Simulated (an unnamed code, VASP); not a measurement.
## One calculation of K4As, two programs

```
K As
1.0
     5.72376    0.00000    0.00000
     0.00000    5.72376    0.00000
     0.00000    0.00000    8.38864
K As
4 1
Direct
  0.50000 0.00000 0.21732
  0.00000 0.50000 0.78268
  0.50000 0.00000 0.78268
  0.00000 0.50000 0.21732
  0.00000 0.00000 0.00000
```

Change from the starting cell: ordered vacancies on the anion sites of antifluorite (P4/mmm, No. 123).

Alike in both runs: functional PBE; k mesh 4 × 4 × 2; occupations gaussian, width 0.1 eV; no spin polarisation.

The unnamed code relaxed the structure, and its values are those at the end. VASP's run is a single point on that final structure, the one shown.

|  | VASP | unnamed code |
| --- | --- | --- |
| version | VASP 6.6.1 | unnamed code |
| potentials or method | VASP PAW PBE potentials, release 64 (K_sv, As) | scalar-relativistic, plane waves, PAW |
| plane-wave cutoff (eV) | 500 | 420 |
| valence electrons in the cell | 41 | 51 |

```tsv
	VASP	unnamed code	unnamed code less VASP
gap on the k mesh at the Fermi level (eV)	none	none	-
pressure (GPa)	0.0	0.0	-0.01
```

A gap of «none» marks a metal or a gap that the smearing closes. The functional is the same, so the differences come from potentials, cutoffs and numerics. VASP's potentials hold 41 valence electrons a cell and the unnamed code's 51, so a difference there can come from the potentials and not from the codes.

The k mesh is coarse, so the values compare programs but aren't converged.

Cost of the runs:

|  | unnamed code | VASP |
| --- | --- | --- |
| wall time | 11 s | not given |
| run on | 1 thread | 1 core |
| processor | AMD EPYC 9R45 (Zen 5) | Intel Xeon Platinum 8488C (Sapphire Rapids) |
| launch command | `dft run input.yaml --threads 1 --pin off --max-ram 2048MiB --backend cpu --events-out ev --progress --plain --runs-dir out` | `mpirun -np 1 vasp_std > vasp.out` |

Each time is that of a single run on a shared host, so it is rough. The unnamed code's time covers its whole relaxation, of 6 steps. The unnamed code was a development build. These times show the scale of the cost.
